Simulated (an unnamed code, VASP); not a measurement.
Given: the input of a run of the unnamed code on Na2S.

Contents of input.yaml:

```yaml
crystal:
  lattice:
    - [0.0, 3.3377025742, 3.3377025742]
    - [3.3377025742, 0.0, 3.3377025742]
    - [3.3377025742, 3.3377025742, 0.0]
  atoms:
    - { symbol: S, position: [0.0, 0.0, 0.0] }
    - { symbol: Na, position: [0.75, 0.75, 0.75] }
    - { symbol: Na, position: [0.25, 0.25, 0.25] }
kpoints:
  mp_grid: { grid: [7, 7, 7] }
scf:
  occupations: { method: fermi_dirac, width: 0.05 }
hamiltonian:
  xc: pbesol
  pseudopotentials: { kind: all_electron, lapw: { basis_error: 0.001 } }
output:
  forces: true
  stress: true
  eigenvalues: true
```

Potentials or basis: all-electron LAPW, scalar-relativistic.

Launch:

```bash
$ dft run input.yaml --threads 2 --pin off --max-ram 8192MiB --backend cpu --events-out ev --progress --plain --runs-dir out
```

**Question.** Set up the same calculation for VASP 6.6.1. Potentials there: VASP PAW PBE potentials, release 64 (S, Na_pv).

**Answer.** As run (the cutoff follows the program's own potentials):

The input INCAR:

```
PREC = Accurate
ENCUT = 500
EDIFF = 1E-6
ISMEAR = -1
SIGMA = 0.05
LREAL = False
LASPH = True
NELM = 120
ALGO = Normal
ISIF = 2
LWAVE = False
LCHARG = False
GGA = PS
NBANDS = 17
GGA_COMPAT = False
```

KPOINTS

```
Automatic mesh
0
Gamma
  7 7 7
```

POSCAR

```
Na2S
1.0
    0.0000000000      3.3377025742      3.3377025742
    3.3377025742      0.0000000000      3.3377025742
    3.3377025742      3.3377025742      0.0000000000
S Na
1 2
Direct
    0.0000000000      0.0000000000      0.0000000000
    0.7500000000      0.7500000000      0.7500000000
    0.2500000000      0.2500000000      0.2500000000
```

Potentials or basis: VASP PAW PBE potentials, release 64 (S, Na_pv).

Command:

```bash
$ cat potpaw_PBE.64/S/POTCAR potpaw_PBE.64/Na_pv/POTCAR > POTCAR
$ mpirun -np 1 vasp_std > vasp.out
```

Both were run:

|  | VASP | unnamed code | unnamed code less VASP |
| --- | --- | --- | --- |
| gap on the k mesh at the Fermi level (eV) | 2.18 | 2.18 | +0.003 |
| least direct gap on the mesh (eV) | 2.18 | 2.18 | +0.003 |
| pressure (GPa) | -1.9 | -2.0 | -0.02 |

VASP's potentials were made for PBE, not for PBEsol. The unnamed code ran all-electron here, and VASP with PAW potentials.

Run times:

- unnamed code: 1.5 s of wall time on 2 threads of an Intel Xeon Platinum 8488C (Sapphire Rapids), started by `dft run input.yaml --threads 2 --pin off --max-ram 8192MiB --backend cpu --events-out ev --progress --plain --runs-dir out`.

Each run was timed once on a host shared with other jobs, which can slow it. A run may also have computed things that aren't shown. The unnamed code was a development build.
